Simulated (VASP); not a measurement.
# Si21H8Cl4 in VASP: further runs, part 2 of 2

VASP 6.6.1.

## 3. Single point, PBE

Input file INCAR:

```
ALGO     = Normal         # electronic algorithm
EDIFF    = 1E-6           # SCF threshold, eV
ENCUT    = 400            # plane-wave cutoff, eV
GGA      = PE             # functional
GGA_COMPAT= False        
ISIF     = 2              # what is computed and relaxed
ISMEAR   = 0              # smearing method
LASPH    = True           # aspherical terms in the spheres
LCHARG   = False          # write CHGCAR
LREAL    = Auto         
LWAVE    = False          # write WAVECAR
NBANDS   = 82             # bands
NELM     = 120            # most SCF steps
NELMDL   = -8           
PREC     = Accurate       # precision mode
SIGMA    = 0.02           # smearing width, eV
```

Input file KPOINTS:

```
k-points
0
Gamma
  2 2 1
```

Input file POSCAR:

```
Si21H8Cl4
1.0
    7.6791800000      0.0000000000      0.0000000000
    0.0000000000      7.6791800000      0.0000000000
    0.0000000000      0.0000000000     19.2555000000
H Si Cl
8 21 4
Direct
    0.4093920184      0.0000000000      0.0519332139
    0.0906079816      0.0000000000      0.0519332139
    0.9093920184      0.0000000000      0.0519332139
    0.5906079816      0.0000000000      0.0519332139
    0.4093920184      0.5000000000      0.0519332139
    0.0906079816      0.5000000000      0.0519332139
    0.9093920184      0.5000000000      0.0519332139
    0.5906079816      0.5000000000      0.0519332139
    0.2500000000      0.0000000000      0.0968814105
    0.7500000000      0.0000000000      0.0968814105
    0.2500000000      0.5000000000      0.0968814105
    0.7500000000      0.5000000000      0.0968814105
    0.2499794249      0.2503282903      0.1642527590
    0.7500358111      0.2503267276      0.1642889564
    0.2499893218      0.7493744124      0.1702684947
    0.7500556049      0.7493981128      0.1703045883
    0.0000566467      0.2415397217      0.2328888370
    0.4999622356      0.2415791790      0.2328619356
    0.0000847747      0.7535034991      0.2435990756
    0.4999691373      0.7535193862      0.2435577368
   -0.0000872489      0.0110479244      0.3127456052
    0.5002246334      0.0110747502      0.3126924775
   -0.0000363320      0.4901122255      0.3096693932
    0.5001130329      0.4901719975      0.3096552673
    0.2501183720      0.0616548902      0.3832550700
    0.7500268258      0.0616345756      0.3834171016
    0.2500707107      0.3459020364      0.3453131832
    0.7500011720      0.3457272782      0.3454511698
    0.9680196323      0.5697276272      0.5988716471
    0.7275446076      0.6142193568      0.5575214874
    1.0254773296      0.3115060462      0.5918968087
    1.1489382981      0.7107458088      0.5453956532
    0.9688716764      0.6451260421      0.7004089741
```

Potentials or basis: VASP PAW PBE potentials, release 64 (H, Si, Cl).

Launch:

```sh
> cat potpaw_PBE.64/H/POTCAR potpaw_PBE.64/Si/POTCAR potpaw_PBE.64/Cl/POTCAR > POTCAR
> mpirun -np 1 vasp_std > vasp.out
```

OUTCAR:

```text
EDIFF = 1E-6
   ENCUT = 400
   GGA = PE
   ISIF = 2
   ISMEAR = 0
   LASPH = True
   LREAL = Auto
   NELM = 120
   NELMDL = -8
   PREC = Accurate

 ion  position               nearest neighbor table
   1  0.409  0.000  0.052-   9 1.50
   2  0.091  0.000  0.052-   9 1.50
   3  0.909  0.000  0.052-  10 1.50
   4  0.591  0.000  0.052-  10 1.50
   5  0.409  0.500  0.052-  11 1.50
   6  0.091  0.500  0.052-  11 1.50
   7  0.909  0.500  0.052-  12 1.50
   8  0.591  0.500  0.052-  12 1.50
   9  0.250  0.000  0.097-   1 1.50   2 1.50  13 2.32  15 2.39
  10  0.750  0.000  0.097-   3 1.50   4 1.50  14 2.32  16 2.39
  11  0.250  0.500  0.097-   5 1.50   6 1.50  13 2.31  15 2.38
  12  0.750  0.500  0.097-   7 1.50   8 1.50  14 2.32  16 2.38
  13  0.250  0.250  0.164-  11 2.31   9 2.32  17 2.33  18 2.33
  14  0.750  0.250  0.164-  12 2.32  10 2.32  17 2.33  18 2.33
  15  0.250  0.749  0.170-  11 2.38  20 2.38  19 2.38   9 2.39
  16  0.750  0.749  0.170-  12 2.38  20 2.38  19 2.38  10 2.39
  17  0.000  0.242  0.233-  13 2.33  14 2.33  21 2.34  23 2.41  27 3.00  28 3.00
  18  0.500  0.242  0.233-  13 2.33  14 2.33  22 2.34  24 2.41  27 3.00  28 3.00
[... 249 lines left out ...]
  band No.  band energies     occupation
      1     -17.6411      2.00000
      2     -16.5004      2.00000
      3     -16.4904      2.00000
      4     -16.4789      2.00000
      5     -11.7969      2.00000
      6     -10.6066      2.00000
[... 289 lines left out ...]
     71       3.2304      0.00000
     72       3.2849      0.00000
 [bands above 72 left out]

------------------------ aborting loop because EDIFF is reached ----------------------------------------

  FORCE on cell =-STRESS in cart. coord.  units (eV):
  Direction    XX          YY          ZZ          XY          YZ          ZX
  --------------------------------------------------------------------------------------
  -------------------------------------------------------------------------------------
  Total       19.3681030     -0.0883724     -0.8427438      0.0121426      0.0411053     -0.0056784
  in kB       27.3283350     -0.1246932     -1.1891089      0.0171331      0.0579995     -0.0080122
  external PRESSURE =       8.6715110 kB  Pullay stress =       0.0000000 kB

 VOLUME and BASIS-vectors are now :
 -----------------------------------------------------------------------------
  energy-cutoff  :      400.00
  volume of cell :     1135.49
      direct lattice vectors                 reciprocal lattice vectors
     7.679180000  0.000000000  0.000000000     0.130222237  0.000000000  0.000000000
     0.000000000  7.679180000  0.000000000     0.000000000  0.130222237  0.000000000
     0.000000000  0.000000000 19.255500000     0.000000000  0.000000000  0.051933214

 POSITION                                       TOTAL-FORCE (eV/Angst)
 -----------------------------------------------------------------------------------
      3.14379      0.00000      1.00000        -0.606987     -0.096871     -0.015508
      0.69580      0.00000      1.00000         0.606695     -0.096853     -0.015725
      6.98338      0.00000      1.00000        -0.606958     -0.096422     -0.015982
      4.53539      0.00000      1.00000         0.607039     -0.096734     -0.015493
      3.14379      3.83959      1.00000        -0.631189      0.085384     -0.006421
      0.69580      3.83959      1.00000         0.630924      0.085510     -0.006684
[... 25 lines left out ...]
      1.14372      5.45795     10.50187        -0.048783     -0.031129      0.028967
      7.44014      4.95404     13.48673         0.002772     -0.023349     -0.061595
 -----------------------------------------------------------------------------------
    total drift:                                0.000943     -0.002233      0.006237

  FREE ENERGIE OF THE ION-ELECTRON SYSTEM (eV)
  ---------------------------------------------------
  free  energy   TOTEN  =      -147.1639525679 eV

  energy  without entropy=     -147.1639525679  energy(sigma->0) =     -147.16395257
```

OSZICAR:

```text
N       E                     dE             d eps       ncg     rms          rms(c)
DAV:   1     0.549471629915E+03    0.54947E+03   -0.36631E+04   656   0.911E+02
DAV:   2    -0.772802023923E+02   -0.62675E+03   -0.60124E+03   900   0.187E+02
DAV:   3    -0.150186977861E+03   -0.72907E+02   -0.72035E+02   776   0.629E+01
[... 19 lines left out ...]
DAV:  23    -0.147163917796E+03   -0.17888E-04   -0.17662E-06   728   0.321E-03    0.334E-03
DAV:  24    -0.147163939522E+03   -0.21726E-04   -0.14774E-06   624   0.234E-03    0.115E-03
DAV:  25    -0.147163948679E+03   -0.91566E-05   -0.65985E-07   568   0.173E-03    0.112E-03
DAV:  26    -0.147163951816E+03   -0.31375E-05   -0.51202E-07   520   0.174E-03    0.145E-03
DAV:  27    -0.147163952568E+03   -0.75179E-06   -0.10550E-07   512   0.996E-04
   1 F= -.14716395E+03 E0= -.14716395E+03  d E =-.389721E-14
```

stdout:

```text
POSCAR found type information on POSCAR H SiCl
 POSCAR found :  3 types and      33 ions
 scaLAPACK will be used
 LDA part: xc-table for (Slater+PW92), standard interpolation
 POSCAR, INCAR and KPOINTS ok, starting setup
 FFT: planning ... GRIDC
 FFT: planning ... GRID_SOFT
 FFT: planning ... GRID
 WAVECAR not read
 entering main loop
```

Wall time 15 min (1 thread of Oxide Virtual Turin-like, shared host); peak memory 0.67 GiB.

Results:

```
Free energy            : -147.1640 eV
Largest force          : 0.637 eV/Å
Band gap on the k mesh : 0.73 eV (least direct gap 0.80 eV)
```

Forces on the atoms (eV/Å):
```
H   -0.607 -0.097 -0.016
H    0.607 -0.097 -0.016
H   -0.607 -0.096 -0.016
H    0.607 -0.097 -0.015
H   -0.631  0.085 -0.006
H    0.631  0.086 -0.007
H   -0.631  0.085 -0.007
H    0.631  0.085 -0.006
Si   0.000 -0.217  0.038
Si   0.001 -0.216  0.043
Si   0.000  0.240  0.015
Si   0.002  0.240  0.021
Si   0.001 -0.002  0.003
Si  -0.001  0.000 -0.003
Si   0.001  0.002  0.001
Si  -0.001 -0.001 -0.005
Si  -0.004 -0.001  0.000
Si   0.005  0.000  0.001
Si  -0.007  0.000 -0.002
Si   0.007  0.000 -0.001
Si   0.006 -0.002 -0.003
Si  -0.006 -0.002 -0.003
Si   0.001 -0.004  0.000
Si  -0.002 -0.004 -0.001
Si   0.000  0.006  0.000
Si   0.000 -0.004  0.006
Si   0.000  0.001  0.002
Si   0.000  0.008 -0.009
Si  -0.002 -0.002 -0.005
Cl   0.057 -0.011  0.019
Cl  -0.010  0.070  0.005
Cl  -0.049 -0.031  0.029
Cl   0.003 -0.023 -0.062
```

Caveat: there is no dipole correction, which matters where the two faces differ.
